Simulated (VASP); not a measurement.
Runs of VASP 6.6.1 on VCrC2. The structure is that of space group R-3m (No. 166), or close to it. The cells are those of the table. 

| level | spin | U | fixed moment (μB) | cell | k mesh | cutoff (eV) | gap on the mesh (eV) | pressure (GPa) | moment (μB) | largest force (eV/Å) |
| --- | --- | --- | --- | --- | --- | --- | --- | --- | --- | --- |
| PBE | collinear, ferromagnetic start | - | 7.5 | a = 5.031 Å, angles 33.8°, 4 atoms | 9 × 9 × 9 | 520 | - | 69.4 | 7.50 | 0.15 |
| PBEsol | collinear, ferromagnetic start | - | - | a = 5.064 Å, angles 33.8°, 4 atoms | 11 × 11 × 11 | 520 | none | -17.0 | 0.12 | - |
| PBEsol+U | collinear, ferromagnetic start | Cr d U = 3.0 eV, V d U = 3.0 eV | - | a = 5.031 Å, angles 33.8°, 4 atoms | 11 × 11 × 11 | 520 | none | (c) | 1.92 | 0.57 |
| PBEsol | collinear, ferrimagnetic start | - | - | a = 5.031 Å, angles 33.8°, 4 atoms | 11 × 11 × 11 | 600 | none | (d) | 0.06 | - |
| PBE | collinear, ferromagnetic start | - | 10.0 | a = 5.031 Å, angles 33.8°, 4 atoms | 9 × 9 × 9 | 520 | - | 111.7 | 10.00 | 0.32 |
| PBEsol | off | - | - | a = 5.031 Å, angles 33.8°, 4 atoms | 11 × 11 × 11 | 600 | none | -11.8 | - | - |
| PBE | collinear, ferromagnetic start | - | 5.0 | a = 5.031 Å, angles 33.8°, 4 atoms | 9 × 9 × 9 | 520 | - | (a) | 5.00 | 0.12 |
| PBE | collinear, ferromagnetic start | - | 6.2 | a = 5.031 Å, angles 33.8°, 4 atoms | 9 × 9 × 9 | 520 | - | (b) | 6.20 | 0.11 |

Alike in all rows: task single point; potentials or basis VASP PAW PBE potentials, release 64 (Cr_pv, V_sv, C); smearing fermi-dirac 0.05 eV.

Q: Fill in the values left out.

A: (a) 32.7; (b) 49.4; (c) 7.2; (d) -11.7.

Caveats: the total moment is fixed, so each spin has its own Fermi level and the state may be an excited one (at least some runs); the PAW data sets were made with another functional, which shifts forces and pressure a little (at least some runs); the cell stands under pressure (at least some runs); the cell stands under tension (at least some runs); an empty level that is flat over the whole mesh can mark a ghost state of the potentials, or a narrow d or f band (at least some runs); the stress differs along the axes, from 3 to 9 GPa (at least some runs); the U is typed as a test and isn't derived for this compound (at least some runs).

A gap of «none» marks levels without a gap at the run's occupations.

Wall-clock times with 4 atoms in the input: PBE single point (4 runs), 5.7 to 7.4 min each; PBEsol single point (3 runs), 5.4 to 14 min each; PBEsol+U single point, 15 min. They ran on one MPI rank of various AMD EPYC and Intel Xeon processors. Launch command: `mpirun -np 1 vasp_std > vasp.out`. This isn't a like-for-like benchmark. The machines were shared with other jobs, which can slow a run.
